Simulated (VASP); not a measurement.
The system is PbO.

```xyz
4
Lattice="4.1015 0.0000 0.0000 0.0000 4.1015 0.0000 0.0000 0.0000 5.8590" Properties=species:S:1:pos:R:3 pbc="T T T"
Pb    2.0508    0.0000    1.2005
Pb    0.0000    2.0508    4.6585
O     0.0000    0.0000    0.0000
O     2.0508    2.0508    0.0000
```

```yaml
Program: VASP 6.6.1
Task: relaxation of shape and atoms at fixed volume
Functional: PBE
Potentials_or_basis: VASP PAW PBE potentials, release 64 (Pb_d, O)
Cutoff: 600 eV
k_mesh: 8 × 8 × 6
Occupations: gaussian, width 0.05 eV
Spin: no spin polarisation
```

At the start: pressure -1.9 GPa; volume 24.64 Å³/atom.

Question: Where does the relaxation end?

Answer: Over 7 steps the energy falls by 3.1 meV/atom; space group P4/nmm (No. 129, to 0.1 Å) before and after.

Step by step:
| step | energy change (eV) | largest force (eV/Å) | pressure (GPa) | volume (Å³) |
| --- | --- | --- | --- | --- |
| 1 | 0.0000 | 0.3265 | -1.88 | 98.56 |
| 2 | -0.0077 | 0.1189 | -1.21 | 98.56 |
| 3 | -0.0092 | 0.0198 | -0.76 | 98.56 |
| 4 | -0.0108 | 0.0119 | -0.67 | 98.56 |
| 5 | -0.0119 | 0.0045 | -0.56 | 98.56 |
| 6 | -0.0124 | 0.0118 | -0.35 | 98.56 |
| 7 | -0.0125 | 0.0051 | -0.42 | 98.56 |

Final structure:
```
Pb O
1.0
     4.06406    0.00000    0.00000
     0.00000    4.06406    0.00000
     0.00000    0.00000    5.96755
Pb O
2 2
Direct
  0.50000 0.00000 0.19981
  0.00000 0.50000 0.80019
  0.00000 0.00000 0.00000
  0.50000 0.50000 0.00000
```

The PBE cell relaxation behind this (4 atoms in its input) needed 8.1 min (wall time) on one MPI rank of Intel Xeon Platinum 8488C (Sapphire Rapids). Command: `mpirun -np 1 vasp_std > vasp.out`. The host was shared with other jobs.
